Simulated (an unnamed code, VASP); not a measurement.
## NbAs: VASP beside the unnamed code

```xyz
8
Lattice="3.4393 0.0000 0.0000 0.0000 3.4393 0.0000 0.0000 0.0000 11.5931" Properties=species:S:1:pos:R:3 pbc="T T T"
Nb    1.7197    1.7197   11.5785
Nb    1.7197    0.0000    2.8837
Nb    0.0000    0.0000    5.7820
Nb    0.0000    1.7197    8.6802
As    0.0000    0.0000   10.6338
As    0.0000    1.7197    1.9390
As    1.7197    1.7197    4.8373
As    1.7197    0.0000    7.7356
```

Alike in both runs: task single point; functional PBEsol; k mesh 10 × 10 × 4; occupations gaussian, width 0.1 eV; no spin polarisation.

```csv
,VASP,unnamed code
version,VASP 6.6.1,unnamed code
potentials or method,"VASP PAW PBE potentials, release 64 (Nb_sv, As)","scalar-relativistic, plane waves, PAW"
plane-wave cutoff (eV),520,420
valence electrons in the cell,72,112
```

The unnamed code gave:

```
gap on the k mesh at the Fermi level (eV) : none
pressure (GPa)                            : 0.0
```

**Question.** Which values does VASP return?

**Answer.** gap on the k mesh at the Fermi level (eV): none; pressure (GPa): 0.2.

VASP's potentials were made for PBE, not for PBEsol. A gap of «none» marks a metal or a gap that the smearing closes. VASP's potentials hold 72 valence electrons a cell and the unnamed code's 112, so a difference there can come from the potentials and not from the codes.

Cost of the runs:

|  | VASP | unnamed code |
| --- | --- | --- |
| wall time | not given | 59 s |
| run on | 1 core | 1 thread |
| processor | Intel Xeon 8259CL | Arm Neoverse V1 |
| launch command | `mpirun -np 1 vasp_std > vasp.out` | `dft run input.yaml --threads 1 --pin off --max-ram 2560MiB --backend cpu --events-out ev --progress --plain --runs-dir out` |

Each time is that of a single run on a host shared with other jobs, which can slow it. A time includes anything else that the run computed. The unnamed code was a development build.
